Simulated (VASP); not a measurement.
# OsF2 in VASP: further runs, part 2 of 2

VASP 6.6.1.

### 3 Single point, r2SCAN

Contents of POSCAR:

```
OsF2
1.0
    2.6214149637      0.0000000000      0.0000000000
   -1.3107074818      2.2702119524      0.0000000000
    0.0000000000      0.0000000000     30.7517640348
Os F
1 2
Direct
    0.3333333333      0.6666666667      0.2926661375
    0.6666666667      0.3333333333      0.3484942638
    0.6666666667      0.3333333333      0.2368380112
```

Contents of INCAR.step1:

```
SYSTEM = OsF2
  PREC = Accurate
  ENCUT = 520
  ISMEAR = -1
  SIGMA = 0.02
  LREAL = .FALSE.
  LASPH = .TRUE.
  NELM = 100
  LDIPOL = .TRUE.
  IDIPOL = 3
  DIPOL = 0.5 0.5 0.293
  NBANDS = 18
  GGA = PE
  ALGO = Normal
  EDIFF = 1E-4
  LWAVE = .TRUE.
  LCHARG = .FALSE.
```

Contents of INCAR.step2:

```
SYSTEM = OsF2
  PREC = Accurate
  ENCUT = 520
  EDIFF = 1E-7
  ISMEAR = -1
  SIGMA = 0.02
  LREAL = .FALSE.
  LASPH = .TRUE.
  NELM = 100
  ALGO = Normal
  ISIF = 2
  LWAVE = .FALSE.
  LCHARG = .FALSE.
  LDIPOL = .TRUE.
  IDIPOL = 3
  DIPOL = 0.5 0.5 0.293
  METAGGA = R2SCAN
  LMIXTAU = .TRUE.
  NBANDS = 18
  ISTART = 1
```

Contents of KPOINTS:

```
regular mesh
0
G
  12 12 1
  0 0 0
```

Potentials or basis: VASP PAW PBE potentials, release 64 (Os, F).

Started as:

```sh
> cat potpaw_PBE.64/Os/POTCAR potpaw_PBE.64/F/POTCAR > POTCAR
> cp INCAR.step1 INCAR
> mpirun -np 1 vasp_std > vasp.out
> cp INCAR.step2 INCAR
> mpirun -np 1 vasp_std > vasp.out
```

OUTCAR:

```text
SYSTEM = OsF2
   PREC = Accurate
   ENCUT = 520
   EDIFF = 1E-7
   ISMEAR = -1
   LREAL = .FALSE.
   LASPH = .TRUE.
   NELM = 100
   ISIF = 2
   METAGGA = R2SCAN
   ISTART = 1

 ion  position               nearest neighbor table
   1  0.333  0.667  0.293-   2 2.29   3 2.29   2 2.29   3 2.29   2 2.29   3 2.29
   2  0.667  0.333  0.348-   1 2.29   1 2.29   1 2.29
   3  0.667  0.333  0.237-   1 2.29   1 2.29   1 2.29

  LATTYP: Found a hexagonal cell.
 ALAT       =     2.6214149637
 C/A-ratio  =    11.7309790554

  Lattice vectors:

 A1 = (   2.6214149637,   0.0000000000,   0.0000000000)
 A2 = (  -1.3107074818,   2.2702119524,   0.0000000000)
 A3 = (   0.0000000000,   0.0000000000,  30.7517640348)

Analysis of symmetry for initial positions (statically):
=====================================================================
 Subroutine PRICEL returns:
 Original cell was already a primitive cell.

 Routine SETGRP: Setting up the symmetry group for a
 hexagonal supercell.

 Subroutine GETGRP returns: Found 12 space group operations
 (whereof  6 operations were pure point group operations)
 out of a pool of 24 trial point group operations.

The static configuration has the point symmetry C_3v.
 The point group associated with its full space group is D_3h.

Analysis of symmetry for dynamics (positions and initial velocities):
=====================================================================
 Subroutine PRICEL returns:
 Original cell was already a primitive cell.

 Routine SETGRP: Setting up the symmetry group for a
 hexagonal supercell.

 Subroutine GETGRP returns: Found 12 space group operations
 (whereof  6 operations were pure point group operations)
 out of a pool of 24 trial point group operations.

The dynamic configuration has the point symmetry C_3v.
 The point group associated with its full space group is D_3h.

 Subroutine INISYM returns: Found 12 space group operations
 (whereof  6 operations are pure point group operations),
 and found     1 'primitive' translations

----------------------------------------------------------------------------------------

                                     Primitive cell

  volume of cell :     183.0089

  direct lattice vectors                    reciprocal lattice vectors
     2.621414964  0.000000000  0.000000000     0.381473370  0.220243753  0.000000000
    -1.310707482  2.270211952  0.000000000     0.000000000  0.440487506  0.000000000
     0.000000000  0.000000000 30.751764035     0.000000000  0.000000000  0.032518460

  length of vectors
     2.621414964  2.621414964 30.751764035     0.440487506  0.440487506  0.032518460

  position of ions in fractional coordinates (direct lattice)
     0.333333333  0.666666667  0.292666137
     0.666666667  0.333333333  0.348494264
     0.666666667  0.333333333  0.236838011

  ion indices of the primitive-cell ions
   primitive index   ion index
                 1           1
                 2           2
                 3           3

----------------------------------------------------------------------------------------

 KPOINTS: regular mesh

Automatic generation of k-mesh.
[... 25 lines left out ...]
  0.166667 -0.000000  0.000000      6.000000
  0.250000 -0.000000  0.000000      6.000000
  0.333333  0.000000  0.000000      6.000000
  0.416667 -0.000000  0.000000      6.000000
[... 11 lines left out ...]
  0.333333  0.250000  0.000000     12.000000
  0.333333  0.333333  0.000000      2.000000
   k-points           NKPTS =     19   k-points in BZ     NKDIM =     19   number of bands    NBANDS=     18
   number of dos      NEDOS =    301   number of ions     NIONS =      3
   total plane-waves  NPLWV =  96000
   dimension x,y,z NGX =    20 NGY =   20 NGZ =  240
   dimension x,y,z NGXF=    40 NGYF=   40 NGZF=  480
   ions per type =               1   2
   NGX,Y,Z   is equivalent  to a cutoff of  12.68, 12.68, 12.97 a.u.
   NGXF,Y,Z  is equivalent  to a cutoff of  25.37, 25.37, 25.95 a.u.
 SYSTEM =  OsF2
   PREC   = accura    normal or accurate (medium, high low for compatibility)
   ISTART =      1    job   : 0-new  1-cont  2-samecut
   ICHARG =      0    charge: 1-file 2-atom 10-const
   ISPIN  =      1    spin polarized calculation?
   LNONCOLLINEAR =      F non collinear calculations
   LSORBIT =      F    spin-orbit coupling
   LASPH  =      T    aspherical Exc in radial PAW
   ENCUT  =  520.0 eV  38.22 Ry    6.18 a.u.   4.87  4.87 57.18*2*pi/ulx,y,z
   NELM   =    100;   NELMIN=  2; NELMDL=  0     # of ELM steps
   EDIFF  = 0.1E-06   stopping-criterion for ELM
   LREAL  =      F    real-space projection
   EDIFFG = 0.1E-05   stopping-criterion for IOM
   NSW    =      0    number of steps for IOM
   IBRION =     -1    ionic relax: 0-MD 1-quasi-New 2-CG
   NFREE  =      0    steps in history (QN), initial steepest desc. (CG)
   ISIF   =      2    stress and relaxation
   ISYM   =      2    0-nonsym 1-usesym 2-fastsym
   POTIM  = 0.5000    time-step for ionic-motion
   TEBEG  =    0.0;   TEEND  =   0.0 temperature during run
   PSTRESS=    0.0 pullay stress
   NELECT =      22.0000    total number of electrons
   NUPDOWN=      -1.0000    fix difference up-down
   EMIN   =  10.00;   EMAX   =-10.00  energy-range for DOS
   EFERMI =   0.00;   METHOD = LEGACY
   ISMEAR =    -1;   SIGMA  =   0.02  broadening in eV -4-tet -1-fermi 0-gaus
   EFERMI_NEDOS =   21; number of points for ismear=-14 and -15
   IALGO  =     38    algorithm
   IMIX   =      4    mixing-type and parameters
     AMIX     =   0.40;   BMIX     =  1.00
     AMIX_MAG =   1.60;   BMIX_MAG =  1.00
  volume/ion in A,a.u.               =      61.00       411.67
  Fermi-wavevector in a.u.,A,eV,Ry     =   0.807963  1.526829  8.881948  0.652805
  Thomas-Fermi vector in A             =   1.916680
   LORBIT       =      0    0 simple, 1 ext, 2 COOP (PROOUT), +10 PAW based schemes
   METAGGA = R2SCAN    functional components
   LHFCALC =     F    Hartree Fock is set to
   AEXX    =    0.0000 exact exchange contribution
   IVDW    =     0    specifies the selected vdW correction
   LEPSILON=     F    determine dielectric tensor
   LRPA    =     F    only Hartree local field effects (RPA)
 non-spin polarized calculation
  energy-cutoff  :      520.00
  volume of cell :      183.01
 maximum number of plane-waves:      5001
 NGX is ok and might be reduce to    20
   NGX =  9   NGY =  9   NGZ =115

 dipolmoment           0.000000      0.000000     -0.000000 electrons x Angstroem

 number of electron      22.0000002 magnetization

 dipolmoment           0.000000      0.000000      0.000000 electrons x Angstroem

 Free energy of the ion-electron system (eV)
  ---------------------------------------------------
  ext. energy  EPLUGINS =         0.00000000
  ---------------------------------------------------
  free energy    TOTEN  =       -59.97794950 eV

  energy without entropy =      -59.97676834  energy(sigma->0) =      -59.97735892

 E-fermi :  -5.7116     XC(G=0):  -2.4738

 val. band max:       -5.7116210158   @ k =   0.0833   0.0833   0.0000
 cond. band min:      -5.5438515721   @ k =   0.2500   0.2500   0.0000
 fundamental gap:      0.1677694437
 Fermi energy:        -5.7116030639

 k-point     1 :       0.0000    0.0000    0.0000
  band No.  band energies     occupation
      1     -31.0996      2.00000
      2     -30.8483      2.00000
      3     -15.4237      2.00000
      4     -11.2853      2.00000
      5     -10.6947      2.00000
      6     -10.2253      2.00000
[... 376 lines left out ...]
      5     -12.1429      2.00000
      6     -11.9965      2.00000
[... 10 lines left out ...]
     17      10.3558      0.00000
     18      10.9291      0.00000

------------------------ aborting loop because EDIFF is reached ----------------------------------------

 vacuum level on the upper side and lower side of the slab       (xc-potential included)        -0.013        -0.013

  FORCE on cell =-STRESS in cart. coord.  units (eV):
  Direction    XX          YY          ZZ          XY          YZ          ZX
  --------------------------------------------------------------------------------------
  -------------------------------------------------------------------------------------
  Total        0.2224289      0.2224289      0.2236403      0.0000000      0.0000000     -0.0000000
  in kB        1.9472853      1.9472853      1.9578909      0.0000000      0.0000000     -0.0000000
  external PRESSURE =       1.9508205 kB  Pullay stress =       0.0000000 kB

 VOLUME and BASIS-vectors are now :
 -----------------------------------------------------------------------------
  energy-cutoff  :      520.00
  volume of cell :      183.01
      direct lattice vectors                 reciprocal lattice vectors
     2.621414964  0.000000000  0.000000000     0.381473370  0.220243753  0.000000000
    -1.310707482  2.270211952  0.000000000     0.000000000  0.440487506  0.000000000
     0.000000000  0.000000000 30.751764035     0.000000000  0.000000000  0.032518460

 POSITION                                       TOTAL-FORCE (eV/Angst)
 -----------------------------------------------------------------------------------
     -0.00000      1.51347      9.00000         0.000000     -0.000000     -0.000000
      1.31071      0.75674     10.71681         0.000000      0.000000      0.089656
      1.31071      0.75674      7.28319        -0.000000      0.000000     -0.089656
 -----------------------------------------------------------------------------------
    total drift:                                0.000001     -0.000000      0.000027

  FREE ENERGIE OF THE ION-ELECTRON SYSTEM (eV)
  ---------------------------------------------------
  free  energy   TOTEN  =       -59.9779494979 eV

  energy  without entropy=      -59.9767683387  energy(sigma->0) =      -59.97735892

 vacuum level on the upper side and lower side of the slab         2.132         2.131
```

Wall time 8.4 min (1 thread of Oxide Virtual Turin-like, shared host); peak memory 0.33 GiB.

What came out:

```yaml
Free_energy: -59.9779 eV
Largest_force: 0.090 eV/Å
Band_gap_on_the_k_mesh: zero (bands 11 and 12 overlap by 0.86 eV)
```

Forces in eV/Å, atoms in the order of the input:
```
Os   0.000  0.000  0.000
F    0.000  0.000  0.090
F    0.000  0.000 -0.090
```

Levels at points of the mesh, in eV from the Fermi level:
```csv
k point,band 7,band 8,band 9,band 10,band 11,band 12,band 13,band 14,band 15,band 16
"(0.00, 0.00, 0.00)",-4.51,-3.75,-3.75,-2.22,-2.22,0.49,0.49,1.42,7.37,7.84
"(0.50, 0.00, 0.00)",-4.90,-4.42,-4.04,-0.83,0.38,0.84,2.60,5.26,10.68,14.55
```

Caveat: the PAW data sets were made with another functional, which shifts forces and pressure a little; spin-orbit coupling is left out, which moves the levels of the heavy elements.

The gap in the log of VASP goes by the Fermi energy; the results here count the filled bands.